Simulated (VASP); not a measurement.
LaAlH6:

```
CELL_PARAMETERS angstrom
3.26883 1.88726 2.10410
-3.26883 1.88726 2.10410
0.00000 -3.77451 2.10410
ATOMIC_POSITIONS crystal
Al 0.00000 0.00000 0.00000
H 0.93995 0.29182 0.29182
H 0.29182 0.93995 0.29182
H 0.29182 0.29182 0.93995
H 0.06005 0.70818 0.70818
H 0.70818 0.06005 0.70818
H 0.70818 0.70818 0.06005
La 0.50000 0.50000 0.50000
```

- Program: VASP 6.6.1
- Task: relaxation of cell and atoms
- Functional: PBEsol
- Potentials or basis: VASP PAW PBE potentials, release 64 (Al, H, La)
- Cutoff: 500 eV
- k mesh: 6 × 6 × 6
- Occupations: gaussian, width 0.02 eV
- Spin: no spin polarisation

At the start: pressure -2.2 GPa; volume 9.74 Å³/atom.

Question: Where does the relaxation end?

Answer: Over 8 steps the energy falls by 5.5 meV/atom and the volume is 9.33 Å³/atom (-4.2 %); space group R-3m (No. 166, to 0.1 Å) before and after.

The path:
| step | energy change (eV) | largest force (eV/Å) | pressure (GPa) | volume (Å³) |
| --- | --- | --- | --- | --- |
| 1 | 0.0000 | 0.2117 | -2.15 | 77.88 |
| 2 | -0.0262 | 0.1621 | -1.05 | 76.42 |
| 3 | -0.0395 | 0.0920 | 0.61 | 74.47 |
| 4 | -0.0436 | 0.0192 | 0.06 | 74.64 |
| 5 | -0.0437 | 0.0186 | -0.01 | 74.66 |
| 6 | -0.0437 | 0.0191 | -0.03 | 74.67 |
| 7 | -0.0438 | 0.0133 | 0.00 | 74.65 |
| 8 | -0.0439 | 0.0029 | 0.02 | 74.63 |

Final structure:
```
CELL_PARAMETERS angstrom
3.21581 1.85665 2.08315
-3.21581 1.85665 2.08315
0.00000 -3.71330 2.08315
ATOMIC_POSITIONS crystal
Al 0.00000 0.00000 0.00000
H 0.94047 0.29783 0.29783
H 0.29783 0.94047 0.29783
H 0.29783 0.29783 0.94047
H 0.05953 0.70217 0.70217
H 0.70217 0.05953 0.70217
H 0.70217 0.70217 0.05953
La 0.50000 0.50000 0.50000
```

Caveat: the PAW data sets were made with another functional, which shifts forces and pressure a little.

Time and hardware: the PBEsol cell relaxation behind this (8 atoms in its input) needed 2.6 min of wall time on one MPI rank of Intel Xeon 8481C. Command: `mpirun -np 1 vasp_std > vasp.out`. The host was shared with other jobs, which can slow a run.
